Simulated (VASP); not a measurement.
# Y2PdO4 (P-62m) in VASP: single point with PBE

Aim: the single point of Y2PdO4 with PBE.

Everything below comes from runs of VASP 6.6.1. Logs are shortened: lines on timing, memory, paths and dates and some standing lists are left out, and cuts for length are marked.

**1. The cell of the first run**

It takes space group P-62m (No. 189, hexagonal). The conventional cell has a = 6.553 Å, b = 6.553 Å, c = 3.902 Å, α = 90.00°, β = 90.00°, γ = 120.00°. Within 2.8 Å of Y (site symmetry -6) lie 3 O at 2.08 Å. Within 2.6 Å of Pd (site symmetry -62m) lie 5 O at 1.95 to 2.41 Å. Within 2.8 Å of O (site symmetry m2m) lie 2 Y at 2.08 Å and 1 Pd at 2.41 Å. O (site symmetry -62m) has 2 Pd at 1.95 Å within 2.6 Å.

The cell was generated, and may not be a known phase.

**2. Single point, PBE**

The input, INCAR:

```
  ALGO = Normal
  EDIFF = 1E-6
  ENCUT = 600
  GGA = PE
  GGA_COMPAT = F
  ISIF = 2
  ISMEAR = 0
  LASPH = T
  LCHARG = T
  LELF = T
  LREAL = F
  LVHAR = T
  LWAVE = F
  NBANDS = 37
  NELM = 120
  PREC = Accurate
  SIGMA = 0.15
```

The input, KPOINTS:

```
k-points
0
Gamma
  3 3 3
```

The input, POSCAR:

```
Y2PdO4
1.0
    6.5530135835      0.0000000000      0.0000000000
   -3.2765067917      5.6750762346      0.0000000000
    0.0000000000      0.0000000000      3.9021387431
Y Pd O
2 1 4
Direct
    0.3333333333      0.6666666667      0.0000000000
    0.6666666667      0.3333333333      0.0000000000
    0.0000000000      0.0000000000      0.0000000000
    0.6316482340      0.0000000000      0.0000000000
    0.0000000000      0.6316482340      0.0000000000
    0.3683517660      0.3683517660      0.0000000000
    0.0000000000      0.0000000000      0.5000000000
```

Potentials or basis: VASP PAW PBE potentials, release 64 (Y_sv, Pd, O).

Run with:

```console
> cat potpaw_PBE.64/Y_sv/POTCAR potpaw_PBE.64/Pd/POTCAR potpaw_PBE.64/O/POTCAR > POTCAR
> mpirun -np 1 vasp_std > vasp.out
```

OUTCAR:

```text
EDIFF = 1E-6
   ENCUT = 600
   GGA = PE
   ISIF = 2
   ISMEAR = 0
   LASPH = T
   LREAL = F
   NELM = 120
   PREC = Accurate

 ion  position               nearest neighbor table
   1  0.333  0.667  0.000-   5 2.08   4 2.08   6 2.08   2 3.78   3 3.78   2 3.78   3 3.78   3 3.78
                             2 3.78
   2  0.667  0.333  0.000-   4 2.08   5 2.08   6 2.08   1 3.78   3 3.78   1 3.78   3 3.78   3 3.78
                             1 3.78
   3  0.000  0.000  0.000-   7 1.95   7 1.95   5 2.41   6 2.41   4 2.41   2 3.78   1 3.78   1 3.78
                             2 3.78   2 3.78   1 3.78
   4  0.632  0.000  0.000-   2 2.08   1 2.08   3 2.41
   5  0.000  0.632  0.000-   1 2.08   2 2.08   3 2.41
   6  0.368  0.368  0.000-   1 2.08   2 2.08   3 2.41
   7  0.000  0.000  0.500-   3 1.95   3 1.95

  LATTYP: Found a hexagonal cell.
 ALAT       =     6.5530135835
 C/A-ratio  =     0.5954724026

  Lattice vectors:

 A1 = (   6.5530135835,   0.0000000000,   0.0000000000)
 A2 = (  -3.2765067917,   5.6750762346,   0.0000000000)
 A3 = (   0.0000000000,   0.0000000000,   3.9021387431)

Analysis of symmetry for initial positions (statically):
=====================================================================
 Subroutine PRICEL returns:
 Original cell was already a primitive cell.

 Routine SETGRP: Setting up the symmetry group for a
 hexagonal supercell.

 Subroutine GETGRP returns: Found 12 space group operations
 (whereof 12 operations were pure point group operations)
 out of a pool of 24 trial point group operations.

The static configuration has the point symmetry D_3h.

Analysis of symmetry for dynamics (positions and initial velocities):
=====================================================================
 Subroutine PRICEL returns:
 Original cell was already a primitive cell.

 Routine SETGRP: Setting up the symmetry group for a
 hexagonal supercell.

 Subroutine GETGRP returns: Found 12 space group operations
 (whereof 12 operations were pure point group operations)
 out of a pool of 24 trial point group operations.

The dynamic configuration has the point symmetry D_3h.

 Subroutine INISYM returns: Found 12 space group operations
 (whereof 12 operations are pure point group operations),
 and found     1 'primitive' translations

----------------------------------------------------------------------------------------

                                     Primitive cell

  volume of cell :     145.1161

  direct lattice vectors                    reciprocal lattice vectors
     6.553013584  0.000000000  0.000000000     0.152601545  0.088104543  0.000000000
    -3.276506792  5.675076235  0.000000000     0.000000000  0.176209087  0.000000000
     0.000000000  0.000000000  3.902138743     0.000000000  0.000000000  0.256269719

  length of vectors
     6.553013584  6.553013583  3.902138743     0.176209087  0.176209087  0.256269719

  position of ions in fractional coordinates (direct lattice)
     0.333333333  0.666666667  0.000000000
     0.666666667  0.333333333  0.000000000
     0.000000000  0.000000000  0.000000000
     0.631648234  0.000000000  0.000000000
     0.000000000  0.631648234  0.000000000
     0.368351766  0.368351766  0.000000000
     0.000000000  0.000000000  0.500000000

  ion indices of the primitive-cell ions
   primitive index   ion index
                 1           1
                 2           2
                 3           3
                 4           4
                 5           5
                 6           6
                 7           7

----------------------------------------------------------------------------------------

 KPOINTS: k-points

Automatic generation of k-mesh.
 Grid dimensions read from file:
 generate k-points for:    3    3    3

 Generating k-lattice:

  Cartesian coordinates                     Fractional coordinates (reciprocal lattice)
     0.050867182  0.029368181  0.000000000     0.333333333  0.000000000  0.000000000
     0.000000000  0.058736362  0.000000000     0.000000000  0.333333333  0.000000000
     0.000000000  0.000000000  0.085423240     0.000000000  0.000000000  0.333333333

  Length of vectors
     0.058736362  0.058736362  0.085423240

  Shift w.r.t. Gamma in fractional coordinates (k-lattice)
     0.000000000  0.000000000  0.000000000

 Subroutine IBZKPT returns following result:
 ===========================================

 Found      6 irreducible k-points:

 Following reciprocal coordinates:
            Coordinates               Weight
  0.000000  0.000000  0.000000      1.000000
  0.333333  0.000000  0.000000      6.000000
  0.333333  0.333333  0.000000      2.000000
  0.000000  0.000000  0.333333      2.000000
  0.333333  0.000000  0.333333     12.000000
  0.333333  0.333333  0.333333      4.000000
   k-points           NKPTS =      6   k-points in BZ     NKDIM =      6   number of bands    NBANDS=     37
   number of dos      NEDOS =    301   number of ions     NIONS =      7
   total plane-waves  NPLWV =  93312
   dimension x,y,z NGX =    54 NGY =   54 NGZ =   32
   dimension x,y,z NGXF=   108 NGYF=  108 NGZF=   64
   ions per type =               2   1   4
   NGX,Y,Z   is equivalent  to a cutoff of  13.70, 13.70, 13.63 a.u.
   NGXF,Y,Z  is equivalent  to a cutoff of  27.40, 27.40, 27.27 a.u.
 SYSTEM =  unknown system
   PREC   = accura    normal or accurate (medium, high low for compatibility)
   ISTART =      0    job   : 0-new  1-cont  2-samecut
   ICHARG =      2    charge: 1-file 2-atom 10-const
   ISPIN  =      1    spin polarized calculation?
   LNONCOLLINEAR =      F non collinear calculations
   LSORBIT =      F    spin-orbit coupling
   LASPH  =      T    aspherical Exc in radial PAW
   ENCUT  =  600.0 eV  44.10 Ry    6.64 a.u.  13.09 13.09  7.79*2*pi/ulx,y,z
   NELM   =    120;   NELMIN=  2; NELMDL= -5     # of ELM steps
   EDIFF  = 0.1E-05   stopping-criterion for ELM
   LREAL  =      F    real-space projection
   EDIFFG = 0.1E-04   stopping-criterion for IOM
   NSW    =      0    number of steps for IOM
   IBRION =     -1    ionic relax: 0-MD 1-quasi-New 2-CG
   NFREE  =      0    steps in history (QN), initial steepest desc. (CG)
   ISIF   =      2    stress and relaxation
   ISYM   =      2    0-nonsym 1-usesym 2-fastsym
   POTIM  = 0.5000    time-step for ionic-motion
   TEBEG  =    0.0;   TEEND  =   0.0 temperature during run
   PSTRESS=    0.0 pullay stress
   NELECT =      56.0000    total number of electrons
   NUPDOWN=      -1.0000    fix difference up-down
   EMIN   =  10.00;   EMAX   =-10.00  energy-range for DOS
   EFERMI =   0.00;   METHOD = LEGACY
   ISMEAR =     0;   SIGMA  =   0.15  broadening in eV -4-tet -1-fermi 0-gaus
   EFERMI_NEDOS =   21; number of points for ismear=-14 and -15
   IALGO  =     38    algorithm
   IMIX   =      4    mixing-type and parameters
     AMIX     =   0.40;   BMIX     =  1.00
     AMIX_MAG =   1.60;   BMIX_MAG =  1.00
  volume/ion in A,a.u.               =      20.73       139.90
  Fermi-wavevector in a.u.,A,eV,Ry     =   1.191879  2.252326 19.328120  1.420577
  Thomas-Fermi vector in A             =   2.327931
   LORBIT       =      0    0 simple, 1 ext, 2 COOP (PROOUT), +10 PAW based schemes
   GGA     = PE    functional components
   LHFCALC =     F    Hartree Fock is set to
   AEXX    =    0.0000 exact exchange contribution
   IVDW    =     0    specifies the selected vdW correction
   LEPSILON=     F    determine dielectric tensor
   LRPA    =     F    only Hartree local field effects (RPA)
 non-spin polarized calculation
 Gauss-broadening in eV      SIGMA  =   0.15
  energy-cutoff  :      600.00
  volume of cell :      145.12
 maximum number of plane-waves:      4863
 NGX is ok and might be reduce to    54

 number of electron      55.9999994 magnetization

 Free energy of the ion-electron system (eV)
  ---------------------------------------------------
  ext. energy  EPLUGINS =         0.00000000
  ---------------------------------------------------
  free energy    TOTEN  =       -49.97090280 eV

  energy without entropy =      -49.85100810  energy(sigma->0) =      -49.91095545

 E-fermi :   1.7509     XC(G=0):  -8.6355

 val. band max:        1.7460787310   @ k =   0.3333   0.0000   0.3333
 cond. band min:       1.7549869212   @ k =   0.0000   0.0000   0.3333
 fundamental gap:      0.0089081902
 Fermi energy:         1.7508836912

 k-point     1 :       0.0000    0.0000    0.0000
  band No.  band energies     occupation
      1     -40.0469      2.00000
      2     -40.0131      2.00000
      3     -20.8812      2.00000
      4     -20.8812      2.00000
      5     -20.2847      2.00000
      6     -20.2486      2.00000
[... 29 lines left out ...]
     36       5.8317      0.00000
     37       7.4501      0.00000

 k-point     2 :       0.3333    0.0000    0.0000
  band No.  band energies     occupation
      1     -40.0398      2.00000
      2     -40.0203      2.00000
      3     -20.8939      2.00000
      4     -20.7477      2.00000
      5     -20.2854      2.00000
      6     -20.2771      2.00000
[... 29 lines left out ...]
     36       6.2295      0.00000
     37       7.0422      0.00000

 k-point     3 :       0.3333    0.3333    0.0000
  band No.  band energies     occupation
      1     -40.0300      2.00000
      2     -40.0300      2.00000
      3     -20.9076      2.00000
      4     -20.5291      2.00000
      5     -20.5291      2.00000
      6     -20.2667      2.00000
[... 29 lines left out ...]
     36       6.6407      0.00000
     37       6.6408      0.00000

 k-point     4 :       0.0000    0.0000    0.3333
  band No.  band energies     occupation
      1     -40.0412      2.00000
      2     -40.0076      2.00000
      3     -20.8685      2.00000
      4     -20.8685      2.00000
      5     -20.3849      2.00000
      6     -20.3434      2.00000
[... 29 lines left out ...]
     36       6.5518      0.00000
     37       6.5518      0.00000

 k-point     5 :       0.3333    0.0000    0.3333
  band No.  band energies     occupation
      1     -40.0341      2.00000
      2     -40.0147      2.00000
      3     -20.8808      2.00000
      4     -20.7352      2.00000
      5     -20.3762      2.00000
      6     -20.3522      2.00000
[... 29 lines left out ...]
     36       6.4862      0.00000
     37       6.7711      0.00000

 k-point     6 :       0.3333    0.3333    0.3333
  band No.  band energies     occupation
      1     -40.0244      2.00000
      2     -40.0244      2.00000
      3     -20.8940      2.00000
      4     -20.5178      2.00000
      5     -20.5178      2.00000
      6     -20.3641      2.00000
[... 29 lines left out ...]
     36       7.1038      0.00000
     37       7.1108      0.00000

------------------------ aborting loop because EDIFF is reached ----------------------------------------

  FORCE on cell =-STRESS in cart. coord.  units (eV):
  Direction    XX          YY          ZZ          XY          YZ          ZX
  --------------------------------------------------------------------------------------
  -------------------------------------------------------------------------------------
  Total        0.1891111      0.1891111     -0.5081812      0.0000000     -0.0000000      0.0000000
  in kB        2.0879121      2.0879121     -5.6106566      0.0000000     -0.0000000      0.0000000
  external PRESSURE =      -0.4782775 kB  Pullay stress =       0.0000000 kB

 VOLUME and BASIS-vectors are now :
 -----------------------------------------------------------------------------
  energy-cutoff  :      600.00
  volume of cell :      145.12
      direct lattice vectors                 reciprocal lattice vectors
     6.553013584  0.000000000  0.000000000     0.152601545  0.088104543  0.000000000
    -3.276506792  5.675076235  0.000000000     0.000000000  0.176209087  0.000000000
     0.000000000  0.000000000  3.902138743     0.000000000  0.000000000  0.256269719

 POSITION                                       TOTAL-FORCE (eV/Angst)
 -----------------------------------------------------------------------------------
     -0.00000      3.78338      0.00000        -0.000000     -0.000000      0.000000
      3.27651      1.89169      0.00000        -0.000000      0.000000      0.000000
      0.00000      0.00000      0.00000        -0.000000      0.000000      0.000000
      4.13920      0.00000      0.00000        -0.039813     -0.000000      0.000000
     -2.06960      3.58465      0.00000         0.019906     -0.034479      0.000000
      1.20691      2.09042      0.00000         0.019906      0.034479      0.000000
      0.00000      0.00000      1.95107        -0.000000     -0.000000      0.000000
 -----------------------------------------------------------------------------------
    total drift:                               -0.000001     -0.000001     -0.000000

  FREE ENERGIE OF THE ION-ELECTRON SYSTEM (eV)
  ---------------------------------------------------
  free  energy   TOTEN  =       -49.9709028030 eV

  energy  without entropy=      -49.8510081021  energy(sigma->0) =      -49.91095545
```

Run time: 80 s. Hardware: 1 thread of Intel Xeon 8481C, shared host; peak memory 0.31 GiB.

Results:

| Property | Result |
| --- | --- |
| Free energy | -49.9709 eV |
| Pressure | 0.0 GPa |
| Largest force | 0.040 eV/Å |
| Band gap on the k mesh | zero (bands 28 and 29 overlap by 0.94 eV) |

Forces on the atoms (eV/Å):
```
Y    0.000  0.000  0.000
Y    0.000  0.000  0.000
Pd   0.000  0.000  0.000
O   -0.040  0.000  0.000
O    0.020 -0.034  0.000
O    0.020  0.034  0.000
O    0.000  0.000  0.000
```

Stress tensor (GPa, compression positive):
```
 0.21  0.00  0.00
 0.00  0.21  0.00
 0.00  0.00 -0.56
```

Caveat: the k points lie up to 0.54 Å⁻¹ apart, too coarse for converged energies and pressures of a metal.
